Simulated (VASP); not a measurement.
Set up this calculation in VASP 6.6.1, as the native input.

* Task: single point
* Functional: r2SCAN
* Potentials or basis: VASP PAW PBE potentials, release 64 (Ti_sv)
* Cutoff: 520 eV
* k mesh: 20 × 20 × 20
* Occupations: gaussian, width 0.15 eV
* Spin: no spin polarisation
* Dipole correction: no
* Further INCAR settings: ALGO = Normal; EDIFF = 1e-07; NBANDS = 12

The system is Ti.

```
Ti
1.0
     0.00000    2.03000    2.10613
     2.03000    0.00000    2.10613
     2.03000    2.03000    0.00000
Ti
1
Direct
  0.00000 0.00000 0.00000
```

This cell differs from its parent crystal: strain +0.0375 x Voigt [0, 0, 1, 0, 0, 0].

These files were run (other wordings do the same):

POSCAR

```
Ti
1.0
    0.0000000000      2.0300000000      2.1061250000
    2.0300000000      0.0000000000      2.1061250000
    2.0300000000      2.0300000000      0.0000000000
Ti
1
Direct
    0.0000000000      0.0000000000      0.0000000000
```

INCAR.step1

```
SYSTEM = Ti
ALGO = Normal ; EDIFF = 1E-4
ENCUT = 520 ; GGA = PE
ISMEAR = 0 ; LASPH = .TRUE.
LCHARG = .FALSE. ; LREAL = .FALSE.
LWAVE = .TRUE. ; NBANDS = 12
NELM = 60 ; PREC = Accurate
SIGMA = 0.15
```

INCAR.step2

```
SYSTEM = Ti
ALGO = Normal ; EDIFF = 1E-7
ENCUT = 520 ; ISIF = 2
ISMEAR = 0 ; ISTART = 1
LASPH = .TRUE. ; LCHARG = .FALSE.
LMIXTAU = .TRUE. ; LREAL = .FALSE.
LWAVE = .FALSE. ; METAGGA = R2SCAN
NBANDS = 12 ; NELM = 60
PREC = Accurate ; SIGMA = 0.15
```

KPOINTS

```
k-points
0
G
  20 20 20
  0 0 0
```

Potentials or basis: VASP PAW PBE potentials, release 64 (Ti_sv).

Launch:

```bash
$ cat potpaw_PBE.64/Ti_sv/POTCAR > POTCAR
$ cp INCAR.step1 INCAR
$ mpirun -np 1 vasp_std > vasp.out
$ cp INCAR.step2 INCAR
$ mpirun -np 1 vasp_std > vasp.out
```

Results of the run:

| Quantity | Value |
| --- | --- |
| Pressure | 0.4 GPa |
| Band gap on the k mesh | zero (bands 6 and 7 overlap by 1.46 eV) |

Caveat: the cell differs from its parent crystal (strain +0.0375 x Voigt [0, 0, 1, 0, 0, 0]); the PAW data sets were made with another functional, which shifts forces and pressure a little.

It took 4.7 min on 1 thread of Intel(R) Xeon(R) Platinum 8488C (Sapphire Rapids), on a shared host, peak memory 0.24 GiB.
